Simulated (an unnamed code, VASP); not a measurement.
# Mg9O8: VASP beside the unnamed code

```
CELL_PARAMETERS angstrom
0.00000 4.31000 4.31000
4.31000 0.00000 4.31000
4.31000 4.31000 0.00000
ATOMIC_POSITIONS crystal
Mg 0.00202 0.00138 0.01593
Mg 0.94491 0.94400 0.44426
Mg 0.00833 0.50550 0.00578
Mg 0.00203 0.51565 0.50170
Mg 0.50605 0.00756 0.00592
Mg 0.51637 0.00155 0.50183
Mg 0.50770 0.50692 0.00717
Mg 0.50607 0.50567 0.50780
Mg 0.08365 0.08272 0.58296
O 0.27761 0.27707 0.24476
O 0.24995 0.24880 0.74914
O 0.26231 0.73861 0.23888
O 0.27763 0.74454 0.77733
O 0.73936 0.26167 0.23900
O 0.74528 0.27690 0.77713
O 0.75853 0.75758 0.25793
O 0.73934 0.73874 0.76191
```

Alike in both runs: functional LDA; k mesh 2 × 2 × 2; occupations fermi-dirac, width 0.02 eV; no spin polarisation.

The unnamed code relaxed the structure, and its values are those at the end. VASP's run is a single point on that final structure, the one shown.

|  | VASP | unnamed code |
| --- | --- | --- |
| version | VASP 6.6.1 | unnamed code |
| potentials or method | VASP PAW LDA potentials, release 64 (Mg, O), cutoff 520 eV | scalar-relativistic, plane waves, PAW |
| valence electrons in the cell | 66 | 138 |

```csv
,VASP,unnamed code,unnamed code less VASP
rms of the force components (eV/Å),0.023,0.005,-0.0181
```

LDA's correlation is that of Perdew and Zunger in VASP and of Perdew and Wang (1992) in the unnamed code. VASP's potentials hold 66 valence electrons a cell and the unnamed code's 138, so a difference there can come from the potentials and not from the codes.

The k mesh is coarse, so the values compare programs but aren't converged.

Run times:

|  | VASP | unnamed code |
| --- | --- | --- |
| wall time | not given | 100 s |
| run on | 1 core | 1 thread |
| processor | AMD EPYC 7R43 (Zen 3) | Arm Neoverse V2 |
| launch command | `mpirun -np 1 vasp_std > vasp.out` | `dft run input.yaml --threads 1 --pin off --max-ram 3072MiB --backend cpu --events-out ev --progress --plain --runs-dir out` |

Each run was timed once on a shared host, so it is rough. The unnamed code's time covers its whole relaxation, of 29 steps. The unnamed code was a development build. These times show the scale of the cost.
